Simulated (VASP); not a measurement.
# MgI2 in VASP: single point with PBEsol+D4

Aim: the single point of MgI2 with PBEsol+D4.

Program: VASP 6.6.1. These are calculated values, not measurements. Logs are shortened: lines on timing, memory, paths and dates and some standing lists are left out, and cuts for length are marked.

### Step 1. The cell of the first run

The cell holds a slab with vacuum, 3 atoms: a = 4.175 Å, b = 4.175 Å, c = 21.600 Å, α = 90.00°, β = 90.00°, γ = 120.00°.

### Step 2. Single point, PBEsol+D4

INCAR

```
PREC = Accurate
ENCUT = 520
EDIFF = 1E-6
ISMEAR = 0
SIGMA = 0.04
LREAL = F
LASPH = T
NELM = 120
ALGO = Normal
ISIF = 2
LWAVE = F
LCHARG = T
LDIPOL = T
IDIPOL = 3
DIPOL = 0.5 0.5 0.417
GGA = PS
IVDW = 13
LELF = T
LVHAR = T
LVACPOTAV = T
NBANDS = 15
GGA_COMPAT = F
NELMDL = -8
```

KPOINTS

```
Automatic mesh
0
Gamma
  9 9 1
```

POSCAR

```
MgI2
1.0
    4.1753955757      0.0000000000      0.0000000000
   -2.0876977878      3.6159986394      0.0000000000
    0.0000000000      0.0000000000     21.6000000000
I Mg
2 1
Direct
    0.3333333333      0.6666666667      0.3408213358
    0.6666668490      0.3333329004      0.4929081374
    0.0000000731     -0.0000000734      0.4169581914
```

Potentials or basis: VASP PAW PBE potentials, release 64 (I, Mg).

Run with:

```sh
$ cat potpaw_PBE.64/I/POTCAR potpaw_PBE.64/Mg/POTCAR > POTCAR
$ mpirun -np 1 vasp_std > vasp.out
```

OUTCAR:

```text
PREC = Accurate
   ENCUT = 520
   EDIFF = 1E-6
   ISMEAR = 0
   LREAL = F
   LASPH = T
   NELM = 120
   ISIF = 2
   GGA = PS
   IVDW = 13
   NELMDL = -8

 ion  position               nearest neighbor table
   1  0.333  0.667  0.341-   3 2.92   3 2.92   3 2.92
   2  0.667  0.333  0.493-   3 2.92   3 2.92   3 2.92
   3  0.000  1.000  0.417-   2 2.92   2 2.92   2 2.92   1 2.92   1 2.92   1 2.92

  LATTYP: Found a hexagonal cell.
 ALAT       =     4.1753955757
 C/A-ratio  =     5.1731625443

  Lattice vectors:

 A1 = (   4.1753955757,   0.0000000000,   0.0000000000)
 A2 = (  -2.0876977878,   3.6159986394,   0.0000000000)
 A3 = (   0.0000000000,   0.0000000000,  21.6000000000)

Analysis of symmetry for initial positions (statically):
=====================================================================
 Subroutine PRICEL returns:
 Original cell was already a primitive cell.

 Routine SETGRP: Setting up the symmetry group for a
 hexagonal supercell.

 Subroutine GETGRP returns: Found  6 space group operations
 (whereof  6 operations were pure point group operations)
 out of a pool of 24 trial point group operations.

The static configuration has the point symmetry C_3v.

Analysis of symmetry for dynamics (positions and initial velocities):
=====================================================================
 Subroutine PRICEL returns:
 Original cell was already a primitive cell.

 Routine SETGRP: Setting up the symmetry group for a
 hexagonal supercell.

 Subroutine GETGRP returns: Found  6 space group operations
 (whereof  6 operations were pure point group operations)
 out of a pool of 24 trial point group operations.

The dynamic configuration has the point symmetry C_3v.

 Subroutine INISYM returns: Found  6 space group operations
 (whereof  6 operations are pure point group operations),
 and found     1 'primitive' translations

----------------------------------------------------------------------------------------

                                     Primitive cell

  volume of cell :     326.1217

  direct lattice vectors                    reciprocal lattice vectors
     4.175395576  0.000000000  0.000000000     0.239498266  0.138274388  0.000000000
    -2.087697788  3.615998639  0.000000000     0.000000000  0.276548777  0.000000000
     0.000000000  0.000000000 21.600000000     0.000000000  0.000000000  0.046296296

  length of vectors
     4.175395576  4.175395576 21.600000000     0.276548777  0.276548777  0.046296296

  position of ions in fractional coordinates (direct lattice)
     0.333333333  0.666666667  0.340821336
     0.666666849  0.333332900  0.492908137
     0.000000073  0.999999927  0.416958191

  ion indices of the primitive-cell ions
   primitive index   ion index
                 1           1
                 2           2
                 3           3

----------------------------------------------------------------------------------------

 KPOINTS: Automatic mesh

Automatic generation of k-mesh.
 Grid dimensions read from file:
 generate k-points for:    9    9    1

 Generating k-lattice:

  Cartesian coordinates                     Fractional coordinates (reciprocal lattice)
     0.026610918  0.015363821  0.000000000     0.111111111  0.000000000  0.000000000
     0.000000000  0.030727642  0.000000000     0.000000000  0.111111111  0.000000000
     0.000000000  0.000000000  0.046296296     0.000000000  0.000000000  1.000000000

  Length of vectors
     0.030727642  0.030727642  0.046296296

  Shift w.r.t. Gamma in fractional coordinates (k-lattice)
     0.000000000  0.000000000  0.000000000

 Subroutine IBZKPT returns following result:
 ===========================================

 Found     12 irreducible k-points:

 Following reciprocal coordinates:
            Coordinates               Weight
  0.000000  0.000000  0.000000      1.000000
  0.111111  0.000000  0.000000      6.000000
  0.222222  0.000000  0.000000      6.000000
  0.333333 -0.000000  0.000000      6.000000
  0.444444  0.000000  0.000000      6.000000
  0.111111  0.111111  0.000000      6.000000
  0.222222  0.111111  0.000000     12.000000
  0.333333  0.111111  0.000000     12.000000
  0.444444  0.111111  0.000000      6.000000
  0.222222  0.222222  0.000000      6.000000
  0.333333  0.222222  0.000000     12.000000
  0.333333  0.333333  0.000000      2.000000
   k-points           NKPTS =     12   k-points in BZ     NKDIM =     12   number of bands    NBANDS=     15
   number of dos      NEDOS =    301   number of ions     NIONS =      3
   total plane-waves  NPLWV = 165888
   dimension x,y,z NGX =    32 NGY =   32 NGZ =  162
   dimension x,y,z NGXF=    64 NGYF=   64 NGZF=  324
   ions per type =               2   1
   NGX,Y,Z   is equivalent  to a cutoff of  12.74, 12.74, 12.47 a.u.
   NGXF,Y,Z  is equivalent  to a cutoff of  25.48, 25.48, 24.94 a.u.
 SYSTEM =  unknown system
   PREC   = accura    normal or accurate (medium, high low for compatibility)
   ISTART =      0    job   : 0-new  1-cont  2-samecut
   ICHARG =      2    charge: 1-file 2-atom 10-const
   ISPIN  =      1    spin polarized calculation?
   LNONCOLLINEAR =      F non collinear calculations
   LSORBIT =      F    spin-orbit coupling
   LASPH  =      T    aspherical Exc in radial PAW
   ENCUT  =  520.0 eV  38.22 Ry    6.18 a.u.   7.76  7.76 40.16*2*pi/ulx,y,z
   NELM   =    120;   NELMIN=  2; NELMDL= -8     # of ELM steps
   EDIFF  = 0.1E-05   stopping-criterion for ELM
   LREAL  =      F    real-space projection
   EDIFFG = 0.1E-04   stopping-criterion for IOM
   NSW    =      0    number of steps for IOM
   IBRION =     -1    ionic relax: 0-MD 1-quasi-New 2-CG
   NFREE  =      0    steps in history (QN), initial steepest desc. (CG)
   ISIF   =      2    stress and relaxation
   ISYM   =      2    0-nonsym 1-usesym 2-fastsym
   POTIM  = 0.5000    time-step for ionic-motion
   TEBEG  =    0.0;   TEEND  =   0.0 temperature during run
   PSTRESS=    0.0 pullay stress
   NELECT =      16.0000    total number of electrons
   NUPDOWN=      -1.0000    fix difference up-down
   EMIN   =  10.00;   EMAX   =-10.00  energy-range for DOS
   EFERMI =   0.00;   METHOD = LEGACY
   ISMEAR =     0;   SIGMA  =   0.04  broadening in eV -4-tet -1-fermi 0-gaus
   EFERMI_NEDOS =   21; number of points for ismear=-14 and -15
   IALGO  =     38    algorithm
   IMIX   =      4    mixing-type and parameters
     AMIX     =   0.40;   BMIX     =  1.00
     AMIX_MAG =   1.60;   BMIX_MAG =  1.00
  volume/ion in A,a.u.               =     108.71       733.59
  Fermi-wavevector in a.u.,A,eV,Ry     =   0.599315  1.132541  4.886915  0.359178
  Thomas-Fermi vector in A             =   1.650750
   LORBIT       =      0    0 simple, 1 ext, 2 COOP (PROOUT), +10 PAW based schemes
   GGA     = PS    functional components
   LHFCALC =     F    Hartree Fock is set to
   AEXX    =    0.0000 exact exchange contribution
   IVDW    =    13    specifies the selected vdW correction
   LEPSILON=     F    determine dielectric tensor
   LRPA    =     F    only Hartree local field effects (RPA)
 non-spin polarized calculation
 Gauss-broadening in eV      SIGMA  =   0.04
  energy-cutoff  :      520.00
  volume of cell :      326.12
 maximum number of plane-waves:      8832
 NGX is ok and might be reduce to    32
   NGX = 15   NGY = 15   NGZ = 81

 number of electron      15.9999999 magnetization

 dipolmoment           0.000000      0.000000     -0.000805 electrons x Angstroem

 Free energy of the ion-electron system (eV)
  ---------------------------------------------------
  ext. energy  EPLUGINS =         0.00000000
  ---------------------------------------------------
  free energy    TOTEN  =        -8.39589218 eV

  energy without entropy =       -8.39589218  energy(sigma->0) =       -8.39589218

 E-fermi :  -3.6218     XC(G=0):  -3.0320

 val. band max:       -3.7936371230   @ k =   0.0000   0.0000   0.0000
 cond. band min:      -0.0914651055   @ k =   0.4444   0.0000   0.0000
 fundamental gap:      3.7021720175
 Fermi energy:        -3.6217504604

 k-point     1 :       0.0000    0.0000    0.0000
  band No.  band energies     occupation
      1     -15.6630      2.00000
      2     -15.0977      2.00000
      3      -6.7379      2.00000
      4      -4.3505      2.00000
      5      -4.0958      2.00000
      6      -4.0958      2.00000
      7      -3.7936      2.00000
      8      -3.7936      2.00000
      9       0.2526      0.00000
     10       1.0031      0.00000
     11       2.3478      0.00000
     12       2.3820      0.00000
     13       2.8561      0.00000
     14       2.8561      0.00000
     15       3.0053      0.00000

 k-point     2 :       0.1111    0.0000    0.0000
  band No.  band energies     occupation
      1     -15.6019      2.00000
      2     -15.0619      2.00000
      3      -6.6871      2.00000
      4      -4.6947      2.00000
      5      -4.2544      2.00000
      6      -4.2483      2.00000
      7      -4.1541      2.00000
      8      -3.8185      2.00000
      9       0.6771      0.00000
     10       1.4685      0.00000
     11       2.2186      0.00000
     12       2.4269      0.00000
     13       2.7820      0.00000
     14       3.0850      0.00000
     15       3.2765      0.00000
[... 149 lines left out ...]
      3      -7.0275      2.00000
      4      -6.3852      2.00000
      5      -5.9009      2.00000
      6      -5.3385      2.00000
      7      -4.6389      2.00000
      8      -4.3222      2.00000
      9       0.6971      0.00000
     10       2.5310      0.00000
     11       2.9393      0.00000
     12       3.1081      0.00000
     13       3.6875      0.00000
     14       4.5251      0.00000
     15       4.7536      0.00000

 k-point    12 :       0.3333    0.3333    0.0000
  band No.  band energies     occupation
      1     -14.8652      2.00000
      2     -14.8531      2.00000
      3      -6.9310      2.00000
      4      -6.2389      2.00000
      5      -6.2308      2.00000
      6      -5.6740      2.00000
      7      -4.4816      2.00000
      8      -4.4781      2.00000
      9       0.7544      0.00000
     10       2.7741      0.00000
     11       2.7786      0.00000
     12       4.0935      0.00000
     13       4.4020      0.00000
     14       4.5297      0.00000
     15       4.5391      0.00000

------------------------ aborting loop because EDIFF is reached ----------------------------------------

  DFT-D4 for vdW energy calculation

  Edisp (eV):   -0.34161

  FORCE on cell =-STRESS in cart. coord.  units (eV):
  Direction    XX          YY          ZZ          XY          YZ          ZX
  --------------------------------------------------------------------------------------
  -------------------------------------------------------------------------------------
  Total      -0.67589    -0.67589     0.02559    -0.00000     0.00000     0.00000
  in kB      -3.32052    -3.32052     0.12572    -0.00000     0.00000     0.00000
  external pressure =       -2.17 kB  Pullay stress =        0.00 kB

 VOLUME and BASIS-vectors are now :
 -----------------------------------------------------------------------------
  energy-cutoff  :      520.00
  volume of cell :      326.12
      direct lattice vectors                 reciprocal lattice vectors
     4.175395576  0.000000000  0.000000000     0.239498266  0.138274388  0.000000000
    -2.087697788  3.615998639  0.000000000     0.000000000  0.276548777  0.000000000
     0.000000000  0.000000000 21.600000000     0.000000000  0.000000000  0.046296296

 POSITION                                       TOTAL-FORCE (eV/Angst)
 -----------------------------------------------------------------------------------
     -0.00000      2.41067      7.36174        -0.000000     -0.000000     -0.001533
      2.08770      1.20533     10.64682         0.000000      0.000000      0.014819
     -2.08770      3.61600      9.00630        -0.000000     -0.000000     -0.013286
 -----------------------------------------------------------------------------------
    total drift:                               -0.000907      0.000857      0.000047

  FREE ENERGIE OF THE ION-ELECTRON SYSTEM (eV)
  ---------------------------------------------------
  free  energy   TOTEN  =        -8.7374991169 eV

  energy  without entropy=       -8.7374991169  energy(sigma->0) =       -8.73749912

 vacuum level on the upper side and lower side of the slab         2.687         2.696
```

Run time: 38 s. Hardware: 1 thread of Intel Xeon 8481C, shared host; peak memory 0.43 GiB.

What came out:

```yaml
Free_energy: -8.7375 eV
Largest_force: 0.015 eV/Å
Band_gap_on_the_k_mesh: 3.70 eV (least direct gap 4.05 eV)
Dispersion_energy_per_atom: -0.114 eV
```

Forces on the atoms (eV/Å):
```
I    0.000  0.000 -0.002
I    0.000  0.000  0.015
Mg   0.000  0.000 -0.013
```

Caveat: the PAW data sets were made with another functional, which shifts forces and pressure a little; spin-orbit coupling is left out, which moves the levels of the heavy elements.
